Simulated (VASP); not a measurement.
BaTe, 4 atoms in the cell. It takes space group P6_3/mmc (No. 194, hexagonal). The conventional cell has a = 6.089 Å, b = 6.089 Å, c = 7.141 Å, α = 90.00°, β = 90.00°, γ = 120.00°. Ba (site symmetry -6m2) has 5 Te at 3.52 to 3.57 Å within 4.6 Å. Within 4.6 Å of Te (site symmetry -6m2) lie 5 Ba at 3.52 to 3.57 Å. 

| Property | Result |
| --- | --- |
| Program | VASP 6.6.1 |
| Task | single point |
| Functional | PBE |
| Potentials or basis | VASP PAW PBE potentials, release 64 (Ba_sv, Te) |
| Cutoff | 520 eV |
| k mesh | 6 × 6 × 4 |
| Occupations | gaussian, width 0.01 eV |
| Spin | no spin polarisation |
| Dipole correction | no |
| Further INCAR settings | ALGO = Normal; EDIFF = 1e-07; NBANDS = 24 |

Potentials or basis: VASP PAW PBE potentials, release 64 (Ba_sv, Te).

The run is started by

```bash
$ cat potpaw_PBE.64/Ba_sv/POTCAR potpaw_PBE.64/Te/POTCAR > POTCAR
$ mpirun -np 1 vasp_std > vasp.out
```

Hardware: 1 thread of Intel(R) Xeon(R) Platinum 8488C (Sapphire Rapids), on a shared host.

Estimate the wall time of this run.

Wall time 120 s on 1 thread of Intel(R) Xeon(R) Platinum 8488C (Sapphire Rapids), on a shared host, peak memory 0.41 GiB. Counts: scf iterations 15, k points 21.
